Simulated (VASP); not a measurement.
# Ta16H (a cell with a defect) in VASP: single point with PBE

Aim: the single point of Ta16H (a cell with a defect) with PBE.

All numbers are computed with VASP 6.6.1; they aren't measurements. Logs are shortened: lines on timing, memory, paths and dates and some standing lists are left out, and cuts for length are marked.

## Step 1: The cell of the first run

The cell holds a defect, 17 atoms: a = 6.620 Å, b = 6.620 Å, c = 6.620 Å, α = 90.00°, β = 90.00°, γ = 90.00°.

## Step 2: Single point, PBE

File INCAR:

```
ALGO = Normal
EDIFF = 1E-6
ENCUT = 400
GGA = PE
GGA_COMPAT = F
ISIF = 2
ISMEAR = 0
LASPH = T
LCHARG = F
LREAL = F
LWAVE = F
NBANDS = 102
NELM = 120
PREC = Accurate
SIGMA = 0.1
```

File KPOINTS:

```
k-points
0
Gamma
  3 3 3
```

File POSCAR:

```
Ta16H
1.0
    6.6200000000      0.0000000000      0.0000000000
    0.0000000000      6.6200000000      0.0000000000
    0.0000000000      0.0000000000      6.6200000000
Ta H
16 1
Direct
    0.0014500000     -0.0000635952     -0.0011554381
    0.4990965257     -0.0000617825     -0.0009279456
    0.0004030211      0.4999338369      0.0000351964
    0.0073078550     -0.0000598187      0.5092216012
    0.2517977341      0.2499155589      0.2505175227
    0.4984972810      0.4999362538     -0.0015240181
    0.4985231118     -0.0000518127      0.5013830816
    0.7447838369      0.2638113293      0.2488734139
    0.0015909366      0.4999138973      0.5008407855
    0.2518154079      0.7498814199      0.2505265861
    0.2513004532      0.2460643505      0.7513495468
    0.4993963746      0.4999271903      0.4996333837
    0.7445820242      0.7354291541      0.2488119335
    0.7518339879      0.2494225076      0.7503839879
    0.2512776435      0.7537492447      0.7513361027
    0.7518380665      0.7503826284      0.7503867069
    0.8398364048      0.0000001511      0.2757265861
```

Potentials or basis: VASP PAW PBE potentials, release 64 (Ta_pv, H).

Command:

```
cat potpaw_PBE.64/Ta_pv/POTCAR potpaw_PBE.64/H/POTCAR > POTCAR
mpirun -np 1 vasp_std > vasp.out
```

OUTCAR:

```text
EDIFF = 1E-6
   ENCUT = 400
   GGA = PE
   ISIF = 2
   ISMEAR = 0
   LASPH = T
   LREAL = F
   NELM = 120
   PREC = Accurate

 ion  position               nearest neighbor table
   1  0.001  1.000  0.999-  17 2.12  11 2.84  15 2.84  14 2.86  16 2.86   5 2.87  10 2.87   8 2.95
                            13 2.95   4 3.24   2 3.29   3 3.31   3 3.31   2 3.33   4 3.38
   2  0.499  1.000  0.999-  11 2.83  15 2.84   5 2.86  10 2.86  14 2.87  16 2.87   8 2.90  13 2.91
                             1 3.29   7 3.29   6 3.31   6 3.31   7 3.33   1 3.33
   3  0.000  0.500  0.000-  13 2.83   8 2.83  16 2.86  14 2.86  10 2.87   5 2.87  15 2.88  11 2.88
                             6 3.30   9 3.30   1 3.31   1 3.31   9 3.32   6 3.32
   4  0.007  1.000  0.509-  17 1.90  11 2.80  15 2.80  14 2.85  16 2.85   5 2.88  10 2.88   8 3.01
                            13 3.01   1 3.24   7 3.25   9 3.31   9 3.31   7 3.37   1 3.38
   5  0.252  0.250  0.251-  12 2.85   7 2.86   2 2.86   6 2.86   9 2.87   3 2.87   1 2.87   4 2.88
                             8 3.26  11 3.30  10 3.31  10 3.31  11 3.32   8 3.36
   6  0.498  0.500  0.998-  13 2.80   8 2.80  15 2.86  11 2.86  10 2.86   5 2.86  16 2.87  14 2.87
                             3 3.30  12 3.30   2 3.31   2 3.31  12 3.32   3 3.32
   7  0.499  1.000  0.501-  11 2.84  15 2.84   5 2.86  10 2.86  14 2.87  16 2.87   8 2.92  13 2.92
                             4 3.25   2 3.29  12 3.31  12 3.31   2 3.33   4 3.37
   8  0.745  0.264  0.249-  17 1.86  12 2.80   6 2.80   3 2.83   9 2.85   2 2.90   7 2.92   1 2.95
                             4 3.01  13 3.12   5 3.26  14 3.30  14 3.32   5 3.36  13 3.50
   9  0.002  0.500  0.501-  13 2.85   8 2.85  16 2.87  14 2.87  10 2.87   5 2.87  15 2.88  11 2.88
                            12 3.30   3 3.30   4 3.31   4 3.31   3 3.32  12 3.32
  10  0.252  0.750  0.251-  12 2.85   7 2.86   6 2.86   2 2.86   9 2.87   3 2.87   1 2.87   4 2.88
                            13 3.26  15 3.30   5 3.31   5 3.31  15 3.32  13 3.36
  11  0.251  0.246  0.751-   4 2.80   2 2.83   7 2.84   1 2.84   6 2.86   3 2.88  12 2.88   9 2.88
                            15 3.26   5 3.30  14 3.31  14 3.31   5 3.32  15 3.36
  12  0.499  0.500  0.500-  13 2.80   8 2.80  10 2.85   5 2.85  16 2.88  15 2.88  14 2.88  11 2.88
                             9 3.30   6 3.30   7 3.31   7 3.31   6 3.32   9 3.32
  13  0.745  0.735  0.249-  17 1.87  12 2.80   6 2.80   3 2.83   9 2.85   2 2.91   7 2.92   1 2.95
                             4 3.01   8 3.12  10 3.26  16 3.30  16 3.32  10 3.36   8 3.50
  14  0.752  0.249  0.750-   4 2.85   1 2.86   3 2.86   9 2.87   2 2.87   7 2.87   6 2.87  12 2.88
                             8 3.30  16 3.30  11 3.31  11 3.31  16 3.32   8 3.32
  15  0.251  0.754  0.751-   4 2.80   2 2.84   7 2.84   1 2.84   6 2.86   3 2.88  12 2.88   9 2.88
                            11 3.26  10 3.30  16 3.31  16 3.31  10 3.32  11 3.36
  16  0.752  0.750  0.750-   4 2.85   1 2.86   3 2.86   9 2.87   2 2.87   6 2.87   7 2.87  12 2.88
                            13 3.30  14 3.30  15 3.31  15 3.31  14 3.32  13 3.32
  17  0.840  0.000  0.276-   8 1.86  13 1.87   4 1.90   1 2.12

  LATTYP: Found a simple cubic cell.
 ALAT       =     6.6200000000

  Lattice vectors:

 A1 = (   6.6200000000,   0.0000000000,   0.0000000000)
 A2 = (   0.0000000000,   6.6200000000,   0.0000000000)
 A3 = (   0.0000000000,   0.0000000000,   6.6200000000)

Analysis of symmetry for initial positions (statically):
=====================================================================
[... 167 lines left out ...]
   LORBIT       =      0    0 simple, 1 ext, 2 COOP (PROOUT), +10 PAW based schemes
   GGA     = PE    functional components
   LHFCALC =     F    Hartree Fock is set to
   AEXX    =    0.0000 exact exchange contribution
   IVDW    =     0    specifies the selected vdW correction
   LEPSILON=     F    determine dielectric tensor
   LRPA    =     F    only Hartree local field effects (RPA)
 non-spin polarized calculation
 Gauss-broadening in eV      SIGMA  =   0.10
  energy-cutoff  :      400.00
  volume of cell :      290.12
 maximum number of plane-waves:      5271
 NGX is ok and might be reduce to    48

 number of electron     177.0000029 magnetization

 Free energy of the ion-electron system (eV)
  ---------------------------------------------------
  ext. energy  EPLUGINS =         0.00000000
  ---------------------------------------------------
  free energy    TOTEN  =      -192.34365933 eV

  energy without entropy =     -192.17838058  energy(sigma->0) =     -192.26101996

 E-fermi :   5.4376     XC(G=0): -12.6144

 val. band max:        5.4366529216   @ k =  -0.3333   0.3333   0.0000
 cond. band min:       5.4409995121   @ k =   0.3333   0.0000   0.3333
 fundamental gap:      0.0043465904
 Fermi energy:         5.4375694075

 k-point     1 :       0.0000    0.0000    0.0000
  band No.  band energies     occupation
      1     -28.8139      2.00000
      2     -28.7543      2.00000
      3     -28.7528      2.00000
      4     -28.7512      2.00000
      5     -28.7481      2.00000
      6     -28.7438      2.00000
[... 1431 lines left out ...]
     99       8.4255      0.00000
    100       8.4861      0.00000
 [bands above 100 left out]

------------------------ aborting loop because EDIFF is reached ----------------------------------------

  FORCE on cell =-STRESS in cart. coord.  units (eV):
  Direction    XX          YY          ZZ          XY          YZ          ZX
  --------------------------------------------------------------------------------------
  -------------------------------------------------------------------------------------
  Total        7.0913828      7.8249296      5.9119959     -0.0183377     -0.0044563      0.5463665
  in kB       39.1622417     43.2132621     32.6490643     -0.1012699     -0.0246100      3.0173152
  external PRESSURE =      38.3415227 kB  Pullay stress =       0.0000000 kB

 VOLUME and BASIS-vectors are now :
 -----------------------------------------------------------------------------
  energy-cutoff  :      400.00
  volume of cell :      290.12
      direct lattice vectors                 reciprocal lattice vectors
     6.620000000  0.000000000  0.000000000     0.151057402  0.000000000  0.000000000
     0.000000000  6.620000000  0.000000000     0.000000000  0.151057402  0.000000000
     0.000000000  0.000000000  6.620000000     0.000000000  0.000000000  0.151057402

 POSITION                                       TOTAL-FORCE (eV/Angst)
 -----------------------------------------------------------------------------------
      0.00960      6.61958      6.61235         0.003490     -0.006454      0.012526
      3.30402      6.61959      6.61386        -0.024155     -0.005847      0.014336
      0.00267      3.30956      0.00023        -0.036802     -0.005113      0.029387
      0.04838      6.61960      3.37105        -0.036282     -0.006002      0.017303
      1.66690      1.65444      1.65843        -0.021205      0.000484      0.012188
      3.30005      3.30958      6.60991         0.000114     -0.006519      0.044719
[... 9 lines left out ...]
      4.97717      4.96753      4.96756        -0.019563      0.007198      0.005512
      5.55972      0.00000      1.82531         0.359891     -0.031176     -0.344474
 -----------------------------------------------------------------------------------
    total drift:                               -0.000308      0.000039     -0.000089

  FREE ENERGIE OF THE ION-ELECTRON SYSTEM (eV)
  ---------------------------------------------------
  free  energy   TOTEN  =      -192.3436593289 eV

  energy  without entropy=     -192.1783805845  energy(sigma->0) =     -192.26101996
```

stdout:

```text
POSCAR found type information on POSCAR TaH
 POSCAR found :  2 types and      17 ions
 scaLAPACK will be used
 -----------------------------------------------------------------------------
|                                                                             |
|                                                                             |
|     You have a (more or less) 'large supercell' and for larger cells it     |
|     might be more efficient to use real-space projection operators.         |
|     Therefore, try LREAL= Auto in the INCAR file.                           |
|     Mind: For very accurate calculation, you might also keep the            |
|     reciprocal projection scheme (i.e. LREAL=.FALSE.).                      |
|                                                                             |
 -----------------------------------------------------------------------------

 LDA part: xc-table for (Slater+PW92), standard interpolation
 POSCAR, INCAR and KPOINTS ok, starting setup
 FFT: planning ... GRIDC
 FFT: planning ... GRID_SOFT
 FFT: planning ... GRID
 WAVECAR not read
 entering main loop
```

Wall time 10 min (1 thread of Oxide Virtual Turin-like, shared host); peak memory 0.38 GiB.

Results:

```yaml
Free_energy: -192.3437 eV
Pressure: 3.8 GPa
Largest_force: 0.499 eV/Å
Band_gap_on_the_k_mesh: zero (an odd number of electrons rules out a gap without spin polarisation)
```

Forces in eV/Å, atoms in the order of the input:
```
Ta   0.003 -0.006  0.013
Ta  -0.024 -0.006  0.014
Ta  -0.037 -0.005  0.029
Ta  -0.036 -0.006  0.017
Ta  -0.021  0.000  0.012
Ta   0.000 -0.007  0.045
Ta  -0.034 -0.007  0.041
Ta  -0.050  0.023  0.047
Ta  -0.034 -0.003  0.008
Ta  -0.023  0.002  0.011
Ta  -0.014  0.026  0.020
Ta  -0.013 -0.006  0.000
Ta  -0.026  0.042  0.054
Ta  -0.018 -0.006  0.006
Ta  -0.013 -0.017  0.021
Ta  -0.020  0.007  0.006
H    0.360 -0.031 -0.344
```

Stress tensor (GPa, compression positive):
```
 3.92 -0.01  0.30
-0.01  4.32  0.00
 0.30  0.00  3.26
```

Levels at points of the mesh, in eV from the Fermi level:
```tsv
k point	band 85	band 86	band 87	band 88	band 89	band 90	band 91	band 92	band 93	band 94
(0.00, 0.00, 0.00)	0.77	1.12	1.16	1.19	1.20	1.24	1.24	1.30	1.31	1.32
```

Caveat: spin-orbit coupling is left out, which moves the levels of the heavy elements.
